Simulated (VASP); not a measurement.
A run of VASP 6.6.1 is set up as follows.

INCAR

```
  PREC = Accurate
  ENCUT = 500
  EDIFF = 1E-6
  ISMEAR = 0
  SIGMA = 0.02
  LREAL = False
  LASPH = True
  NELM = 120
  ALGO = Normal
  ISIF = 2
  LWAVE = False
  LCHARG = False
  GGA = PE
  NBANDS = 16
  GGA_COMPAT = False
```

The input KPOINTS:

```
regular mesh
0
Gamma
  8 8 8
```

Contents of POSCAR:

```
CdS
1.0
    0.0000000000      2.9259888216      2.9259888216
    2.9259888216      0.0000000000      2.9259888216
    2.9259888216      2.9259888216      0.0000000000
Cd S
1 1
Direct
    0.0000000000      0.0000000000      0.0000000000
    0.2500000000      0.2500000000      0.2500000000
```

Potentials or basis: VASP PAW PBE potentials, release 64 (Cd, S).

The run is started by

```sh
$ cat potpaw_PBE.64/Cd/POTCAR potpaw_PBE.64/S/POTCAR > POTCAR
$ mpirun -np 1 vasp_std > vasp.out
```

Problem. Estimate the pressure.

Solution. 2.6 GPa.

Problem. What does it give for the band gap on the k mesh?

Solution. 1.13 eV.

The PBE single point behind this (2 atoms in its input) needed 14 s on one MPI rank of Intel Xeon 8481C. The host was shared, so the time is rough.
